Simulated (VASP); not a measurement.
Input of a VASP 6.6.1 run:

File INCAR:

```
SYSTEM = ZnSnN2
ALGO = Normal
EDIFF = 1E-6
ENCUT = 600
GGA = PS
GGA_COMPAT = .FALSE.
ISIF = 2
ISMEAR = 0
KPAR = 4
LASPH = .TRUE.
LCHARG = .FALSE.
LREAL = Auto
LWAVE = .FALSE.
NBANDS = 166
NELM = 120
PREC = Accurate
SIGMA = 0.05
```

File KPOINTS:

```
k-points
0
G
  2 3 4
  0 0 0
```

POSCAR

```
ZnSnN2
1.0
   11.6259961055     -0.0199873532      0.0079585398
   -0.0115013320      6.7967113047      0.0000868576
    0.0037252652      0.0000706543      5.4940802615
Zn Sn N
8 8 16
Direct
    0.2939961012      0.8780456065      0.9887625743
    0.4450653243      0.3753988241      0.5095005414
    0.3007815329      0.3729368945      0.9938053120
    0.2180736551      0.6182119995      0.5018645445
    0.0577320756      0.1206437907      1.0022200558
    0.5160433318      0.6177210585      0.9964775258
    0.9674437294      0.8774019101      0.5110032746
    0.5151375483      0.1299333907      0.9980756110
    0.2145921594      0.1306437590      0.5022195155
    0.0622500308      0.6341001933      1.0029040998
    0.4483210025      0.8700921713      0.5062166087
    0.8025023493      0.8754250581      1.0035223221
    0.6912354782      0.1209808345      0.5019712239
    0.9707706870      0.3736649092      0.5014524606
    0.7932013821      0.3765346827      0.9945150795
    0.6925832276      0.6281644142      0.5022331836
    0.2889429579      0.3783589934      0.3605739445
    0.2204390301      0.6232443883      0.8655102144
    0.4625289381      0.8734951006      0.8771265545
    0.0392154518      0.1202224651      0.3718635170
    0.2854112928      0.8718880893      0.3620102606
    0.2132288671      0.1264783687      0.8759186660
    0.4648174808      0.3733252331      0.8633647274
    0.0379275700      0.6312298872      0.3786234893
    0.7886847536      0.3740768330      0.3828358436
    0.7100362826      0.6286940434      0.8826032836
    0.9671321592      0.8773625025      0.8797084762
    0.5315410349      0.1242144649      0.3663135020
    0.7905515012      0.8758896892      0.3870785842
    0.7135067723      0.1220648648      0.8809717062
    0.9635628002      0.3785520494      0.8836459648
    0.5327434922      0.6210035304      0.3651154127
```

Potentials or basis: VASP PAW PBE potentials, release 64 (Zn, Sn_d, N).

Launch:

```console
$ cat potpaw_PBE.64/Zn/POTCAR potpaw_PBE.64/Sn_d/POTCAR potpaw_PBE.64/N/POTCAR > POTCAR
$ mpirun -np 4 vasp_std > vasp.out
```

Question: Predict the band gap on the k mesh.

Answer: Zero (bands 144 and 145 overlap by 0.03 eV).

Question: What does it give for the pressure?

Answer: 0.2 GPa.

Question: Estimate the largest force.

Answer: 0.030 eV/Å.

Forces on the atoms (eV/Å):
```
Zn   0.000 -0.001  0.002
Zn   0.011 -0.002 -0.012
Zn  -0.003  0.001 -0.002
Zn  -0.012  0.005 -0.002
Zn  -0.021  0.001  0.003
Zn   0.019  0.016  0.013
Zn  -0.011  0.001  0.004
Zn   0.018 -0.016  0.013
Sn   0.005 -0.003  0.002
Sn   0.016  0.010 -0.002
Sn  -0.005 -0.004 -0.003
Sn   0.008  0.001 -0.005
Sn  -0.011 -0.003  0.004
Sn   0.015  0.006 -0.002
Sn  -0.013 -0.001 -0.007
Sn  -0.009 -0.001  0.002
N   -0.019 -0.022 -0.008
N   -0.012 -0.005  0.010
N    0.005 -0.001 -0.022
N    0.006  0.022  0.008
N    0.001  0.018  0.006
N    0.019  0.004 -0.022
N    0.001  0.000 -0.013
N   -0.005 -0.022 -0.015
N    0.006  0.000  0.005
N    0.000  0.002  0.004
N   -0.010 -0.015  0.019
N    0.002 -0.008  0.008
N   -0.001  0.001 -0.001
N    0.002 -0.002  0.004
N   -0.004  0.007  0.001
N    0.002  0.011  0.007
```

Caveat: semilocal functionals underestimate gaps, and a narrow one can read as zero; the PAW data sets were made with another functional, which shifts forces and pressure a little; spin-orbit coupling is left out, which moves the levels of the heavy elements.

Run time: the PBEsol single point behind this (32 atoms in its input) needed 11 min of wall time on 4 MPI ranks of Intel Xeon Platinum 8375C (Ice Lake). The host was shared with other jobs, which can slow a run.
